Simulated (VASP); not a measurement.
Here is a VASP 6.6.1 calculation.

File INCAR:

```
SYSTEM = ZrAl2N3
PREC = Accurate
ENCUT = 520
EDIFF = 1E-6
ISMEAR = 0
SIGMA = 0.1
LREAL = .False.
LASPH = .True.
NELM = 60
ALGO = Normal
ISIF = 2
LWAVE = .False.
LCHARG = .True.
GGA = PE
LELF = .True.
LVHAR = .True.
NBANDS = 26
```

The input KPOINTS:

```
regular mesh
0
Gamma
  12 12 6
  0 0 0
```

POSCAR

```
ZrAl2N3
1.0
    3.2500796607      0.0000000000      0.0000000000
   -1.6250398304      2.8146515505      0.0000000000
    0.0000000000      0.0000000000      8.0772150809
Zr Al N
1 2 3
Direct
    0.3333333333      0.6666666667      0.6724898907
    0.0000000000      0.0000000000      0.0098914868
    0.6666666667      0.3333333333      0.3183809291
    0.3333333333      0.6666666667      0.9436338793
    0.6666666667      0.3333333333      0.5568937746
    0.0000000000      0.0000000000      0.2487100394
```

Potentials or basis: VASP PAW PBE potentials, release 64 (Zr_sv, Al, N).

The run is started by

```console
$ cat potpaw_PBE.64/Zr_sv/POTCAR potpaw_PBE.64/Al/POTCAR potpaw_PBE.64/N/POTCAR > POTCAR
$ mpirun -np 1 vasp_std > vasp.out
```

Problem. Predict the band gap on the k mesh.

Solution. Zero (an odd number of electrons rules out a gap without spin polarisation).

Problem. What does it give for the largest force?

Solution. 0.040 eV/Å.

Forces on the atoms (eV/Å):
```
Zr   0.000  0.000  0.013
Al   0.000  0.000  0.001
Al   0.000  0.000  0.010
N    0.000  0.000  0.018
N    0.000  0.000 -0.040
N    0.000  0.000 -0.002
```

Caveat: an odd number of electrons without spin polarisation forces a metal; a magnetic or distorted state may lie lower.

Cost: the PBE single point behind this (6 atoms in its input) took 3 min on one MPI rank of Intel Xeon 8259CL. The host was shared with other jobs, which can slow a run.
